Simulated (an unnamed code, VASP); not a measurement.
## GaP: VASP beside the unnamed code

```xyz
4
Lattice="3.8812 0.0000 0.0000 -1.9406 3.3612 0.0000 0.0000 0.0000 18.2936" Properties=species:S:1:pos:R:3 pbc="T T T"
Ga    0.0000    2.2408    4.8968
Ga    1.9406    1.1204    9.8536
P     1.9406    1.1204    4.5000
P     0.0000    2.2408    9.4568
```

Alike in both runs: task single point; functional PBE; dispersion D3(BJ); k mesh 9 × 9 × 1; occupations gaussian, width 0.05 eV; no spin polarisation.

```csv
,VASP,unnamed code
version,VASP 6.6.1,unnamed code
potentials or method,"VASP PAW PBE potentials, release 64 (Ga_d, P), cutoff 400 eV","scalar-relativistic, plane waves, PAW"
valence electrons in the cell,36,36
```

|  | VASP | unnamed code | unnamed code less VASP |
| --- | --- | --- | --- |
| gap on the k mesh at the Fermi level (eV) | 0.92 | 0.91 | -0.015 |
| least direct gap on the mesh (eV) | 1.33 | 1.32 | -0.005 |
| rms of the force components (eV/Å) | 0.029 | 0.028 | -0.0004 |

Cost of the runs:

- unnamed code: 7.4 s of wall time on 1 thread of an AMD EPYC 7R43 (Zen 3), started by `dft run input.yaml --threads 1 --pin off --max-ram 3072MiB --backend cpu --events-out ev --progress --plain --runs-dir out`.

Each time is that of a single run on a host shared with other jobs, which can slow it. A run may also have computed things that aren't shown. The unnamed code was a development build. These times show the scale of the cost.
